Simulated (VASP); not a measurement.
# Sn2F (P-3m1) in VASP: single point with PBE

Aim: the single point of Sn2F with PBE.

Everything below comes from runs of VASP 6.6.1. Logs are shortened: lines on timing, memory, paths and dates and some standing lists are left out, and cuts for length are marked.

## (1) The cell of the first run

Symmetry: P-3m1, No. 164, trigonal system. Conventional cell: a = 4.737 Å, b = 4.737 Å, c = 3.296 Å, α = 90.00°, β = 90.00°, γ = 120.00°. Within 3.8 Å of Sn (site symmetry 3m) lie 6 F at 2.84 to 3.72 Å and 8 Sn at 3.14 to 3.30 Å. Within 3.8 Å of F (site symmetry -3m) lie 12 Sn at 2.84 to 3.72 Å and 2 F at 3.30 Å.

The cell was generated, and may not be a known phase.

## (2) Single point, PBE

Contents of INCAR:

```
PREC = Accurate ; ENCUT = 520
EDIFF = 1E-6 ; ISMEAR = 0
SIGMA = 0.1 ; LREAL = False
LASPH = True ; NELM = 80
ALGO = Normal ; ISIF = 2
LWAVE = False ; LCHARG = False
GGA = PE ; NBANDS = 24
```

Contents of KPOINTS:

```
regular mesh
0
Gamma
  12 12 14
```

Contents of POSCAR:

```
Sn2F
1.0
    4.7374146608      0.0000000000      0.0000000000
   -2.3687073304      4.1027214445      0.0000000000
    0.0000000000      0.0000000000      3.2960577982
Sn F
2 1
Direct
    0.3333333333      0.6666666667      0.2328572897
    0.6666666667      0.3333333333      0.7671427103
    0.0000000000      0.0000000000      0.0000000000
```

Potentials or basis: VASP PAW PBE potentials, release 64 (Sn_d, F).

Launch:

```
$ cat potpaw_PBE.64/Sn_d/POTCAR potpaw_PBE.64/F/POTCAR > POTCAR
$ mpirun -np 1 vasp_std > vasp.out
```

OUTCAR:

```text
PREC = Accurate
   ENCUT = 520
   EDIFF = 1E-6
   ISMEAR = 0
   LREAL = False
   LASPH = True
   NELM = 80
   ISIF = 2
   GGA = PE

 ion  position               nearest neighbor table
   1  0.333  0.667  0.233-   2 3.14   2 3.14   2 3.14   2 3.25   2 3.25   2 3.25
   2  0.667  0.333  0.767-   1 3.14   1 3.14   1 3.14   1 3.25   1 3.25   1 3.25
   3  0.000  0.000  0.000-

  LATTYP: Found a hexagonal cell.
 ALAT       =     4.7374146608
 C/A-ratio  =     0.6957503267

  Lattice vectors:

 A1 = (   4.7374146608,   0.0000000000,   0.0000000000)
 A2 = (  -2.3687073304,   4.1027214445,   0.0000000000)
 A3 = (   0.0000000000,   0.0000000000,   3.2960577982)

Analysis of symmetry for initial positions (statically):
=====================================================================
 Subroutine PRICEL returns:
 Original cell was already a primitive cell.

 Routine SETGRP: Setting up the symmetry group for a
 hexagonal supercell.

 Subroutine GETGRP returns: Found 12 space group operations
 (whereof 12 operations were pure point group operations)
 out of a pool of 24 trial point group operations.

The static configuration has the point symmetry D_3d.

Analysis of symmetry for dynamics (positions and initial velocities):
=====================================================================
 Subroutine PRICEL returns:
 Original cell was already a primitive cell.

 Routine SETGRP: Setting up the symmetry group for a
 hexagonal supercell.

 Subroutine GETGRP returns: Found 12 space group operations
 (whereof 12 operations were pure point group operations)
 out of a pool of 24 trial point group operations.

The dynamic configuration has the point symmetry D_3d.

 Subroutine INISYM returns: Found 12 space group operations
 (whereof 12 operations are pure point group operations),
 and found     1 'primitive' translations

----------------------------------------------------------------------------------------

                                     Primitive cell

  volume of cell :      64.0631

  direct lattice vectors                    reciprocal lattice vectors
     4.737414661  0.000000000  0.000000000     0.211085597  0.121870326  0.000000000
    -2.368707330  4.102721445  0.000000000     0.000000000  0.243740652  0.000000000
     0.000000000  0.000000000  3.296057798     0.000000000  0.000000000  0.303392738

  length of vectors
[... 81 lines left out ...]
   LASPH  =      T    aspherical Exc in radial PAW
   ENCUT  =  520.0 eV  38.22 Ry    6.18 a.u.   8.81  8.81  6.13*2*pi/ulx,y,z
   NELM   =     80;   NELMIN=  2; NELMDL= -5     # of ELM steps
   EDIFF  = 0.1E-05   stopping-criterion for ELM
   LREAL  =      F    real-space projection
   EDIFFG = 0.1E-04   stopping-criterion for IOM
   NSW    =      0    number of steps for IOM
   IBRION =     -1    ionic relax: 0-MD 1-quasi-New 2-CG
   NFREE  =      0    steps in history (QN), initial steepest desc. (CG)
   ISIF   =      2    stress and relaxation
   ISYM   =      2    0-nonsym 1-usesym 2-fastsym
   POTIM  = 0.5000    time-step for ionic-motion
   TEBEG  =    0.0;   TEEND  =   0.0 temperature during run
   PSTRESS=    0.0 pullay stress
   NELECT =      35.0000    total number of electrons
   NUPDOWN=      -1.0000    fix difference up-down
   EMIN   =  10.00;   EMAX   =-10.00  energy-range for DOS
   EFERMI =   0.00;   METHOD = LEGACY
   ISMEAR =     0;   SIGMA  =   0.10  broadening in eV -4-tet -1-fermi 0-gaus
   EFERMI_NEDOS =   21; number of points for ismear=-14 and -15
   IALGO  =     38    algorithm
   IMIX   =      4    mixing-type and parameters
     AMIX     =   0.40;   BMIX     =  1.00
     AMIX_MAG =   1.60;   BMIX_MAG =  1.00
  volume/ion in A,a.u.               =      21.35       144.11
  Fermi-wavevector in a.u.,A,eV,Ry     =   1.338325  2.529067 24.369565  1.791112
  Thomas-Fermi vector in A             =   2.466804
   LORBIT       =      0    0 simple, 1 ext, 2 COOP (PROOUT), +10 PAW based schemes
   GGA     = PE    functional components
   LHFCALC =     F    Hartree Fock is set to
   AEXX    =    0.0000 exact exchange contribution
   IVDW    =     0    specifies the selected vdW correction
   LEPSILON=     F    determine dielectric tensor
   LRPA    =     F    only Hartree local field effects (RPA)
 non-spin polarized calculation
 Gauss-broadening in eV      SIGMA  =   0.10
  energy-cutoff  :      520.00
  volume of cell :       64.06
 maximum number of plane-waves:      1746
   NGX = 17   NGY = 17   NGZ = 13

 number of electron      35.0000005 magnetization

 Free energy of the ion-electron system (eV)
  ---------------------------------------------------
  ext. energy  EPLUGINS =         0.00000000
  ---------------------------------------------------
  free energy    TOTEN  =       -11.89796792 eV

  energy without entropy =      -11.89366695  energy(sigma->0) =      -11.89581743

 E-fermi :   6.6632     XC(G=0): -10.2061

 val. band max:        6.6287125275   @ k =   0.1667  -0.0000   0.2857
 cond. band min:       6.6773550172   @ k =   0.5000  -0.0000   0.2857
 fundamental gap:      0.0486424897
 Fermi energy:         6.6631682977

 k-point     1 :       0.0000    0.0000    0.0000
  band No.  band energies     occupation
      1     -15.5176      2.00000
      2     -14.9764      2.00000
      3     -14.9022      2.00000
      4     -14.9022      2.00000
      5     -14.8503      2.00000
      6     -14.8503      2.00000
[... 637 lines left out ...]
     23      15.4204      0.00000
     24      16.9156      0.00000

 [... further k-points ...]

------------------------ aborting loop because EDIFF is reached ----------------------------------------

  FORCE on cell =-STRESS in cart. coord.  units (eV):
  Direction    XX          YY          ZZ          XY          YZ          ZX
  --------------------------------------------------------------------------------------
  -------------------------------------------------------------------------------------
  Total       -0.0778496     -0.0778496     -0.0747245      0.0000000      0.0000000      0.0000000
  in kB       -1.9469681     -1.9469681     -1.8688113      0.0000000      0.0000000      0.0000000
  external PRESSURE =      -1.9209158 kB  Pullay stress =       0.0000000 kB

 VOLUME and BASIS-vectors are now :
 -----------------------------------------------------------------------------
  energy-cutoff  :      520.00
  volume of cell :       64.06
      direct lattice vectors                 reciprocal lattice vectors
     4.737414661  0.000000000  0.000000000     0.211085597  0.121870326  0.000000000
    -2.368707330  4.102721445  0.000000000     0.000000000  0.243740652  0.000000000
     0.000000000  0.000000000  3.296057798     0.000000000  0.000000000  0.303392738

 POSITION                                       TOTAL-FORCE (eV/Angst)
 -----------------------------------------------------------------------------------
     -0.00000      2.73515      0.76751        -0.000000     -0.000000      0.001178
      2.36871      1.36757      2.52855         0.000000     -0.000000     -0.001178
      0.00000      0.00000      0.00000         0.000000      0.000000      0.000000
 -----------------------------------------------------------------------------------
    total drift:                                0.000000      0.000000     -0.000000

  FREE ENERGIE OF THE ION-ELECTRON SYSTEM (eV)
  ---------------------------------------------------
  free  energy   TOTEN  =       -11.8979679170 eV

  energy  without entropy=      -11.8936669484  energy(sigma->0) =      -11.89581743
```

OSZICAR:

```text
N       E                     dE             d eps       ncg     rms          rms(c)
DAV:   1     0.310690463726E+03    0.31069E+03   -0.17423E+04 11064   0.219E+03
DAV:   2     0.236139410079E+02   -0.28708E+03   -0.27659E+03 11168   0.513E+02
DAV:   3    -0.120029532684E+02   -0.35617E+02   -0.35115E+02 12864   0.157E+02
DAV:   4    -0.131206188063E+02   -0.11177E+01   -0.11170E+01 12240   0.310E+01
DAV:   5    -0.131523286120E+02   -0.31710E-01   -0.31709E-01 15560   0.521E+00    0.631E+00
DAV:   6    -0.119500292788E+02    0.12023E+01   -0.45576E+00 13616   0.165E+01    0.292E+00
DAV:   7    -0.119197111868E+02    0.30318E-01   -0.55217E-01 12816   0.444E+00    0.129E+00
DAV:   8    -0.118987594877E+02    0.20952E-01   -0.12568E-01 13600   0.255E+00    0.363E-01
DAV:   9    -0.118977796436E+02    0.97984E-03   -0.13303E-02 14312   0.891E-01    0.106E-01
DAV:  10    -0.118985303594E+02   -0.75072E-03   -0.35612E-03 15736   0.941E-01    0.132E-01
DAV:  11    -0.118980146340E+02    0.51573E-03   -0.23212E-03 16192   0.637E-01    0.498E-02
DAV:  12    -0.118979608328E+02    0.53801E-04   -0.30261E-04 13720   0.171E-01    0.153E-02
DAV:  13    -0.118979677211E+02   -0.68883E-05   -0.72516E-05 14136   0.603E-02    0.590E-03
DAV:  14    -0.118979679170E+02   -0.19598E-06   -0.76801E-06 13744   0.262E-02
   1 F= -.11897968E+02 E0= -.11895817E+02  d E =-.430097E-02
```

Wall time 1.9 min (1 thread of Intel Xeon 6975P-C (Granite Rapids), shared host); peak memory 0.4 GiB.

What came out:

```
Free energy            : -11.8980 eV
Pressure               : -0.2 GPa
Band gap on the k mesh : zero (an odd number of electrons rules out a gap without spin polarisation)
```

Levels at points of the mesh, in eV from the Fermi level:
```csv
k point,band 13,band 14,band 15,band 16,band 17,band 18,band 19,band 20,band 21,band 22
"(0.00, 0.00, 0.00)",-4.31,-4.31,-3.64,-2.90,-1.49,-1.49,3.30,4.24,4.24,7.43
"(0.50, 0.00, 0.00)",-7.27,-5.01,-3.17,-3.09,-0.72,0.60,4.89,6.11,6.16,6.27
"(0.00, 0.00, 0.50)",-6.61,-4.04,-4.04,-3.17,0.61,0.74,1.64,1.64,2.51,2.51
"(0.50, 0.00, 0.50)",-5.47,-4.57,-4.26,-3.10,-2.77,-1.85,1.48,2.30,4.38,4.46
```

Caveat: spin-orbit coupling is left out, which moves the levels of the heavy elements.

The gap in the log of VASP goes by the Fermi energy; the results here count the filled bands.